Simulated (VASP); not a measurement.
# Sc2SnSe5 (P4mm) in VASP: single point with PBE

Aim: the single point of Sc2SnSe5 with PBE.

Program: VASP 6.6.1. These are calculated values, not measurements. Logs are shortened: lines on timing, memory, paths and dates and some standing lists are left out, and cuts for length are marked.

### Step 1. The cell of the first run

Symmetry: P4mm, No. 99, tetragonal system. Conventional cell: a = 6.544 Å, b = 6.544 Å, c = 7.686 Å, α = 90.00°, β = 90.00°, γ = 90.00°. Within 3.3 Å of Sc (site symmetry 4mm) lie 1 Se at 2.47 Å and 1 Sc at 2.74 Å. Within 3.3 Å of Sc (site symmetry 4mm) lie 1 Se at 2.48 Å and 1 Sc at 2.74 Å. Sn (site symmetry 4mm) has 4 Se at 2.83 Å within 3.7 Å. Within 3.3 Å of Se (site symmetry m) lie 3 Se at 2.47 to 2.88 Å and 1 Sn at 2.83 Å. Within 3.3 Å of Se (site symmetry 4mm) lie 2 Sc at 2.47 to 2.48 Å.

The cell was generated, and may not be a known phase.

### Step 2. Single point, PBE

Input file INCAR:

```
PREC = Accurate
ENCUT = 520
EDIFF = 1E-6
ISMEAR = 0
SIGMA = 0.15
LREAL = False
LASPH = True
NELM = 100
ALGO = Normal
ISIF = 2
LWAVE = False
LCHARG = True
GGA = PE
LELF = True
LVHAR = True
NBANDS = 43
```

Input file KPOINTS:

```
Automatic mesh
0
Gamma
  3 3 2
```

Input file POSCAR:

```
Sc2SnSe5
1.0
    6.5436361904      0.0000000000      0.0000000000
    0.0000000000      6.5436361904      0.0000000000
    0.0000000000      0.0000000000      7.6857372816
Sc Sn Se
2 1 5
Direct
    0.0000000000      0.0000000000      0.4392724628
    0.0000000000      0.0000000000      0.0832642954
    0.5000000000      0.5000000000      0.5226318684
    0.1889068354      0.5000000000      0.2668341753
    0.8110931646      0.5000000000      0.2668341753
    0.5000000000      0.1889068354      0.2668341753
    0.5000000000      0.8110931646      0.2668341753
    0.0000000000      0.0000000000      0.7608570020
```

Potentials or basis: VASP PAW PBE potentials, release 64 (Sc_sv, Sn_d, Se).

Started as:

```console
> cat potpaw_PBE.64/Sc_sv/POTCAR potpaw_PBE.64/Sn_d/POTCAR potpaw_PBE.64/Se/POTCAR > POTCAR
> mpirun -np 1 vasp_std > vasp.out
```

OUTCAR:

```text
PREC = Accurate
   ENCUT = 520
   EDIFF = 1E-6
   ISMEAR = 0
   LREAL = False
   LASPH = True
   NELM = 100
   ISIF = 2
   GGA = PE

 ion  position               nearest neighbor table
   1  0.000  0.000  0.439-   8 2.47   2 2.74
   2  0.000  0.000  0.083-   8 2.48   1 2.74
   3  0.500  0.500  0.523-   4 2.83   5 2.83   6 2.83   7 2.83
   4  0.189  0.500  0.267-   5 2.47   3 2.83
   5  0.811  0.500  0.267-   4 2.47   3 2.83
   6  0.500  0.189  0.267-   7 2.47   3 2.83
   7  0.500  0.811  0.267-   6 2.47   3 2.83
   8  0.000  0.000  0.761-   1 2.47   2 2.48

  LATTYP: Found a simple tetragonal cell.
 ALAT       =     6.5436361904
 C/A-ratio  =     1.1745361536

  Lattice vectors:

 A1 = (   6.5436361904,   0.0000000000,   0.0000000000)
 A2 = (   0.0000000000,   6.5436361904,   0.0000000000)
 A3 = (   0.0000000000,   0.0000000000,   7.6857372816)

Analysis of symmetry for initial positions (statically):
=====================================================================
 Subroutine PRICEL returns:
 Original cell was already a primitive cell.

 Routine SETGRP: Setting up the symmetry group for a
 simple tetragonal supercell.

 Subroutine GETGRP returns: Found  8 space group operations
 (whereof  8 operations were pure point group operations)
 out of a pool of 16 trial point group operations.

The static configuration has the point symmetry C_4v.

Analysis of symmetry for dynamics (positions and initial velocities):
=====================================================================
 Subroutine PRICEL returns:
 Original cell was already a primitive cell.

 Routine SETGRP: Setting up the symmetry group for a
 simple tetragonal supercell.

 Subroutine GETGRP returns: Found  8 space group operations
 (whereof  8 operations were pure point group operations)
 out of a pool of 16 trial point group operations.

The dynamic configuration has the point symmetry C_4v.

 Subroutine INISYM returns: Found  8 space group operations
 (whereof  8 operations are pure point group operations),
 and found     1 'primitive' translations

----------------------------------------------------------------------------------------

                                     Primitive cell

  volume of cell :     329.0969

  direct lattice vectors                    reciprocal lattice vectors
     6.543636190  0.000000000  0.000000000     0.152820232  0.000000000  0.000000000
     0.000000000  6.543636190  0.000000000     0.000000000  0.152820232  0.000000000
     0.000000000  0.000000000  7.685737282     0.000000000  0.000000000  0.130111135

  length of vectors
     6.543636190  6.543636190  7.685737282     0.152820232  0.152820232  0.130111135

  position of ions in fractional coordinates (direct lattice)
     0.000000000  0.000000000  0.439272463
     0.000000000  0.000000000  0.083264295
     0.500000000  0.500000000  0.522631868
     0.188906835  0.500000000  0.266834175
     0.811093165  0.500000000  0.266834175
     0.500000000  0.188906835  0.266834175
     0.500000000  0.811093165  0.266834175
     0.000000000  0.000000000  0.760857002

  ion indices of the primitive-cell ions
   primitive index   ion index
                 1           1
                 2           2
                 3           3
                 4           4
                 5           5
                 6           6
                 7           7
                 8           8

----------------------------------------------------------------------------------------

 KPOINTS: Automatic mesh

Automatic generation of k-mesh.
 Grid dimensions read from file:
 generate k-points for:    3    3    2

 Generating k-lattice:

  Cartesian coordinates                     Fractional coordinates (reciprocal lattice)
     0.050940077  0.000000000  0.000000000     0.333333333  0.000000000  0.000000000
     0.000000000  0.050940077  0.000000000     0.000000000  0.333333333  0.000000000
     0.000000000  0.000000000  0.065055567     0.000000000  0.000000000  0.500000000

  Length of vectors
     0.050940077  0.050940077  0.065055567

  Shift w.r.t. Gamma in fractional coordinates (k-lattice)
     0.000000000  0.000000000  0.000000000

 Subroutine IBZKPT returns following result:
 ===========================================

 Found      6 irreducible k-points:

 Following reciprocal coordinates:
            Coordinates               Weight
  0.000000  0.000000  0.000000      1.000000
  0.333333  0.000000  0.000000      4.000000
  0.333333  0.333333  0.000000      4.000000
  0.000000  0.000000  0.500000      1.000000
  0.333333  0.000000  0.500000      4.000000
  0.333333  0.333333  0.500000      4.000000
   k-points           NKPTS =      6   k-points in BZ     NKDIM =      6   number of bands    NBANDS=     43
   number of dos      NEDOS =    301   number of ions     NIONS =      8
   total plane-waves  NPLWV = 150000
   dimension x,y,z NGX =    50 NGY =   50 NGZ =   60
   dimension x,y,z NGXF=   100 NGYF=  100 NGZF=  120
   ions per type =               2   1   5
   NGX,Y,Z   is equivalent  to a cutoff of  12.70, 12.70, 12.98 a.u.
   NGXF,Y,Z  is equivalent  to a cutoff of  25.41, 25.41, 25.96 a.u.
 SYSTEM =  unknown system
   PREC   = accura    normal or accurate (medium, high low for compatibility)
   ISTART =      0    job   : 0-new  1-cont  2-samecut
   ICHARG =      2    charge: 1-file 2-atom 10-const
   ISPIN  =      1    spin polarized calculation?
   LNONCOLLINEAR =      F non collinear calculations
   LSORBIT =      F    spin-orbit coupling
   LASPH  =      T    aspherical Exc in radial PAW
   ENCUT  =  520.0 eV  38.22 Ry    6.18 a.u.  12.17 12.17 14.29*2*pi/ulx,y,z
   NELM   =    100;   NELMIN=  2; NELMDL= -5     # of ELM steps
   EDIFF  = 0.1E-05   stopping-criterion for ELM
   LREAL  =      F    real-space projection
   EDIFFG = 0.1E-04   stopping-criterion for IOM
   NSW    =      0    number of steps for IOM
   IBRION =     -1    ionic relax: 0-MD 1-quasi-New 2-CG
   NFREE  =      0    steps in history (QN), initial steepest desc. (CG)
   ISIF   =      2    stress and relaxation
   ISYM   =      2    0-nonsym 1-usesym 2-fastsym
   POTIM  = 0.5000    time-step for ionic-motion
   TEBEG  =    0.0;   TEEND  =   0.0 temperature during run
   PSTRESS=    0.0 pullay stress
   NELECT =      66.0000    total number of electrons
   NUPDOWN=      -1.0000    fix difference up-down
   EMIN   =  10.00;   EMAX   =-10.00  energy-range for DOS
   EFERMI =   0.00;   METHOD = LEGACY
   ISMEAR =     0;   SIGMA  =   0.15  broadening in eV -4-tet -1-fermi 0-gaus
   EFERMI_NEDOS =   21; number of points for ismear=-14 and -15
   IALGO  =     38    algorithm
   IMIX   =      4    mixing-type and parameters
     AMIX     =   0.40;   BMIX     =  1.00
     AMIX_MAG =   1.60;   BMIX_MAG =  1.00
  volume/ion in A,a.u.               =      41.14       277.61
  Fermi-wavevector in a.u.,A,eV,Ry     =   0.958256  1.810841 12.493611  0.918255
  Thomas-Fermi vector in A             =   2.087347
   LORBIT       =      0    0 simple, 1 ext, 2 COOP (PROOUT), +10 PAW based schemes
   GGA     = PE    functional components
   LHFCALC =     F    Hartree Fock is set to
   AEXX    =    0.0000 exact exchange contribution
   IVDW    =     0    specifies the selected vdW correction
   LEPSILON=     F    determine dielectric tensor
   LRPA    =     F    only Hartree local field effects (RPA)
 non-spin polarized calculation
 Gauss-broadening in eV      SIGMA  =   0.15
  energy-cutoff  :      520.00
  volume of cell :      329.10
 maximum number of plane-waves:      8887
 NGX is ok and might be reduce to    50

 number of electron      65.9999992 magnetization

 Free energy of the ion-electron system (eV)
  ---------------------------------------------------
  ext. energy  EPLUGINS =         0.00000000
  ---------------------------------------------------
  free energy    TOTEN  =       -33.23675277 eV

  energy without entropy =      -33.14919818  energy(sigma->0) =      -33.19297547

 E-fermi :   1.4968     XC(G=0):  -6.9894

 val. band max:        1.4685995352   @ k =   0.3333   0.3333   0.5000
 cond. band min:       1.5128225085   @ k =   0.0000   0.0000   0.5000
 fundamental gap:      0.0442229732
 Fermi energy:         1.4967669221

 k-point     1 :       0.0000    0.0000    0.0000
  band No.  band energies     occupation
      1     -49.2530      2.00000
      2     -49.1306      2.00000
      3     -28.0134      2.00000
      4     -28.0134      2.00000
      5     -27.8866      2.00000
      6     -27.8866      2.00000
[... 35 lines left out ...]
     42       2.8665      0.00000
     43       2.9738      0.00000

 k-point     2 :       0.3333    0.0000    0.0000
  band No.  band energies     occupation
      1     -49.2530      2.00000
      2     -49.1306      2.00000
      3     -28.0134      2.00000
      4     -28.0134      2.00000
      5     -27.8866      2.00000
      6     -27.8866      2.00000
[... 35 lines left out ...]
     42       2.8707      0.00000
     43       2.9409      0.00000

 k-point     3 :       0.3333    0.3333    0.0000
  band No.  band energies     occupation
      1     -49.2530      2.00000
      2     -49.1306      2.00000
      3     -28.0134      2.00000
      4     -28.0134      2.00000
      5     -27.8866      2.00000
      6     -27.8866      2.00000
[... 35 lines left out ...]
     42       2.7953      0.00000
     43       2.8811      0.00000

 k-point     4 :       0.0000    0.0000    0.5000
  band No.  band energies     occupation
      1     -49.2531      2.00000
      2     -49.1306      2.00000
      3     -28.0133      2.00000
      4     -28.0133      2.00000
      5     -27.8867      2.00000
      6     -27.8867      2.00000
[... 35 lines left out ...]
     42       2.7220      0.00000
     43       2.9009      0.00000

 k-point     5 :       0.3333    0.0000    0.5000
  band No.  band energies     occupation
      1     -49.2531      2.00000
      2     -49.1306      2.00000
      3     -28.0133      2.00000
      4     -28.0133      2.00000
      5     -27.8867      2.00000
      6     -27.8867      2.00000
[... 35 lines left out ...]
     42       2.8786      0.00000
     43       3.2272      0.00000

 k-point     6 :       0.3333    0.3333    0.5000
  band No.  band energies     occupation
      1     -49.2531      2.00000
      2     -49.1306      2.00000
      3     -28.0133      2.00000
      4     -28.0133      2.00000
      5     -27.8867      2.00000
      6     -27.8867      2.00000
[... 35 lines left out ...]
     42       2.9899      0.00000
     43       3.3485      0.00000

------------------------ aborting loop because EDIFF is reached ----------------------------------------

  FORCE on cell =-STRESS in cart. coord.  units (eV):
  Direction    XX          YY          ZZ          XY          YZ          ZX
  --------------------------------------------------------------------------------------
  -------------------------------------------------------------------------------------
  Total       -0.4879339     -0.4879339      0.2299320      0.0000000      0.0000000      0.0000000
  in kB       -2.3754601     -2.3754601      1.1194025      0.0000000      0.0000000      0.0000000
  external PRESSURE =      -1.2105059 kB  Pullay stress =       0.0000000 kB

 VOLUME and BASIS-vectors are now :
 -----------------------------------------------------------------------------
  energy-cutoff  :      520.00
  volume of cell :      329.10
      direct lattice vectors                 reciprocal lattice vectors
     6.543636190  0.000000000  0.000000000     0.152820232  0.000000000  0.000000000
     0.000000000  6.543636190  0.000000000     0.000000000  0.152820232  0.000000000
     0.000000000  0.000000000  7.685737282     0.000000000  0.000000000  0.130111135

 POSITION                                       TOTAL-FORCE (eV/Angst)
 -----------------------------------------------------------------------------------
      0.00000      0.00000      3.37613         0.000000      0.000000     -0.037235
      0.00000      0.00000      0.63995         0.000000      0.000000      0.026409
      3.27182      3.27182      4.01681         0.000000      0.000000      0.004945
      1.23614      3.27182      2.05082        -0.008591     -0.000000     -0.000897
      5.30750      3.27182      2.05082         0.008591     -0.000000     -0.000897
      3.27182      1.23614      2.05082         0.000000     -0.008591     -0.000897
      3.27182      5.30750      2.05082         0.000000      0.008591     -0.000897
      0.00000      0.00000      5.84775         0.000000      0.000000      0.009471
 -----------------------------------------------------------------------------------
    total drift:                               -0.000000     -0.000000     -0.001320

  FREE ENERGIE OF THE ION-ELECTRON SYSTEM (eV)
  ---------------------------------------------------
  free  energy   TOTEN  =       -33.2367527682 eV

  energy  without entropy=      -33.1491981818  energy(sigma->0) =      -33.19297547
```

Run time: 2.6 min. Hardware: 1 thread of Intel Xeon Platinum 8375C at 2.90GHz (Ice Lake), shared host; peak memory 0.42 GiB.

Results:

* Free energy: -33.2368 eV
* Pressure: -0.1 GPa
* Largest force: 0.037 eV/Å
* Band gap on the k mesh: zero (bands 33 and 34 overlap by 0.31 eV)

Forces in eV/Å, atoms in the order of the input:
```
Sc   0.000  0.000 -0.037
Sc   0.000  0.000  0.026
Sn   0.000  0.000  0.005
Se  -0.009  0.000 -0.001
Se   0.009  0.000 -0.001
Se   0.000 -0.009 -0.001
Se   0.000  0.009 -0.001
Se   0.000  0.000  0.009
```

Levels at points of the mesh, in eV from the Fermi level:
```tsv
k point	band 30	band 31	band 32	band 33	band 34	band 35
(0.00, 0.00, 0.00)	-2.37	-2.16	-0.74	0.24	0.42	0.42
(0.00, 0.00, 0.50)	-2.23	-2.16	-0.05	0.02	0.02	0.74
```

Caveat: the k points lie up to 0.41 Å⁻¹ apart; semilocal functionals underestimate gaps, and a narrow one can read as zero; spin-orbit coupling is left out, which moves the levels of the heavy elements.

The gap in the log of VASP goes by the Fermi energy; the results here count the filled bands.